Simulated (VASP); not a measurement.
Wanted: the native input for a VASP 6.6.1 run.

- Task: relaxation of cell and atoms
- Functional: PBEsol
- Potentials or basis: VASP PAW PBE potentials, release 64 (Cs_sv)
- Cutoff: 600 eV
- k mesh: 4 × 4 × 4
- Occupations: fermi-dirac, width 0.05 eV
- Spin: no spin polarisation
- Target pressure: 10 GPa
- Dipole correction: no
- Further INCAR settings: ALGO = Normal; EDIFF = 1e-06; IBRION = 2; EDIFFG = -0.02; NSW = 80; ISIF = 3

The structure of Cs lies in POSCAR:

```
Cs
1.0
    0.0000000000      5.2550000000      5.2550000000
    5.2550000000      0.0000000000      5.2550000000
    5.2550000000      5.2550000000      0.0000000000
Cs
2
Direct
    0.0000000000      0.0000000000      0.0000000000
    0.2500000000      0.2500000000      0.2500000000
```

This isn't the form of Cs at room conditions, which is bcc.

These files were run (other wordings do the same):

INCAR

```
PREC     = Accurate       # precision mode
ENCUT    = 600            # plane-wave cutoff, eV
EDIFF    = 1E-6           # SCF threshold, eV
ISMEAR   = -1             # smearing method
SIGMA    = 0.05           # smearing width, eV
LREAL    = F              # projectors in reciprocal space
LASPH    = T              # aspherical terms in the spheres
NELM     = 60             # most SCF steps
ALGO     = Normal         # electronic algorithm
ISIF     = 3              # what is computed and relaxed
LWAVE    = F              # write WAVECAR
LCHARG   = F              # write CHGCAR
GGA      = PS             # functional
IBRION   = 2              # ionic algorithm
NSW      = 80             # ionic steps
EDIFFG   = -0.02          # ionic threshold
PSTRESS  = 100.0
```

KPOINTS

```
Automatic mesh
0
Gamma
  4 4 4
```

Potentials or basis: VASP PAW PBE potentials, release 64 (Cs_sv).

Run with:

```bash
$ cat potpaw_PBE.64/Cs_sv/POTCAR > POTCAR
$ mpirun -np 1 vasp_std > vasp.out
```

It gave:

```
Relaxed volume                                             : 46.15 Å³/atom
Relaxed cell                                               : a = 5.073 Å, b = 5.073 Å, c = 5.073 Å, α = 60.00°, β = 60.00°, γ = 60.00°
Space group after relaxing (to 0.1 Å)                      : Fd-3m (No. 227)
Energy change on relaxing (the run minimises the enthalpy) : +959.9 meV/atom
Ionic steps                                                : 16
Pressure after relaxing                                    : 10.0 GPa
Band gap on the k mesh                                     : zero (bands 9 and 10 overlap by 0.67 eV)
```

Caveat: the cell is relaxed towards a set pressure, so the run minimises the enthalpy, not the energy; the volume moved by over 15 % at a fixed basis, so the end points are rough; the PAW data sets were made with another functional, which shifts forces and pressure a little; spin-orbit coupling is left out, which moves the levels of the heavy elements.

Wall time 5.5 min on 1 thread of Intel(R) Xeon(R) 6975P-C (Granite Rapids), on a shared host, peak memory 0.54 GiB.
